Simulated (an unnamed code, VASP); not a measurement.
## TiS2 in VASP and in the unnamed code

Contents of INCAR:

```
SYSTEM = TiS2
PREC     = Accurate       ! precision mode
ENCUT    = 400            ! plane-wave cutoff, eV
EDIFF    = 1E-6           ! SCF threshold, eV
ISMEAR   = 0              ! smearing method
SIGMA    = 0.04           ! smearing width, eV
LREAL    = .False.        ! projectors in reciprocal space
LASPH    = .True.         ! aspherical terms in the spheres
NELM     = 120            ! most SCF steps
ALGO     = Normal         ! electronic algorithm
ISIF     = 2              ! what is computed and relaxed
LWAVE    = .False.        ! write WAVECAR
LCHARG   = .True.         ! write CHGCAR
LDIPOL   = .True.       
IDIPOL   = 3            
DIPOL    = 0.5 0.5 0.359
GGA      = PE             ! functional
IVDW     = 12             ! dispersion correction
LELF     = .True.         ! ELF
LVHAR    = .True.       
LVACPOTAV= .True.       
NBANDS   = 19             ! bands
GGA_COMPAT= .False.      
NELMDL   = -8
```

The input KPOINTS:

```
regular mesh
0
Gamma
  12 12 1
  0 0 0
```

Contents of POSCAR:

```
TiS2
1.0
    3.2912913295      0.0000000000      0.0000000000
   -1.6456456648      2.8503419026      0.0000000000
    0.0000000000      0.0000000000     25.6600000000
S Ti
2 1
Direct
    0.3333333333      0.6666666667      0.3017677796
    0.6666666667      0.3333333333      0.4156159802
    0.0000000000      0.0000000000      0.3588050834
```

Input for the unnamed code:

```yaml
crystal:
  lattice:
    - [3.2912913295, 0.0, 0.0]
    - [-1.6456456648, 2.8503419026, 0.0]
    - [0.0, 0.0, 25.66]
  atoms:
    - { symbol: S, position: [0.3333333333, 0.6666666667, 0.3017677796] }
    - { symbol: Ti, position: [0.0, 0.0, 0.3588050834] }
    - { symbol: S, position: [0.6666666667, 0.3333333333, 0.4156159802] }
basis:
  ecutwfc: 420
kpoints:
  mp_grid: { grid: [12, 12, 1] }
hamiltonian:
  xc: pbe
  dispersion: d3bj
  pseudopotentials: { kind: paw, paw: { folder: soft_1 } }
scf:
  occupations: { method: gaussian, width: 0.04 }
  n_extra_bands: 7
  max_iter: 160
output:
  forces: true
  eigenvalues: true
  write_density: true
  write_potential: true
  elf: true
  volumetric_format: npy
efield:
  axis: 3
  dipole_correction: true
```

Alike in both runs: task single point; functional PBE; dispersion D3(BJ); k mesh 12 × 12 × 1; occupations gaussian, width 0.04 eV; no spin polarisation.

|  | VASP | unnamed code |
| --- | --- | --- |
| version | VASP 6.6.1 | unnamed code |
| potentials or method | VASP PAW PBE potentials, release 64 (S, Ti_sv), cutoff 400 eV | scalar-relativistic, plane waves, PAW |
| valence electrons in the cell | 24 | 24 |

|  | VASP | unnamed code | unnamed code less VASP |
| --- | --- | --- | --- |
| gap on the k mesh at the Fermi level (eV) | none | none | - |
| rms of the force components (eV/Å) | 0.028 | 0.024 | -0.0046 |

A gap of «none» marks a metal or a gap that the smearing closes. The unnamed code's warnings: xc potential rough in thin density.

Cost of the runs:

|  | VASP | unnamed code |
| --- | --- | --- |
| wall time | not given | 7.4 s |
| run on | 1 core | 2 threads |
| processor | AMD EPYC 7R43 (Zen 3) | Intel Xeon Platinum 8259CL (Skylake/Cascade Lake) |
| launch command | `mpirun -np 1 vasp_std > vasp.out` | `dft run input.yaml --threads 2 --pin off --max-ram 5120MiB --backend cpu --events-out ev --progress --plain --runs-dir out` |

Each time is that of a single run on a host shared with other jobs, which can slow it. A run may also have computed things that aren't shown. The unnamed code was a development build. These times show the scale of the cost.
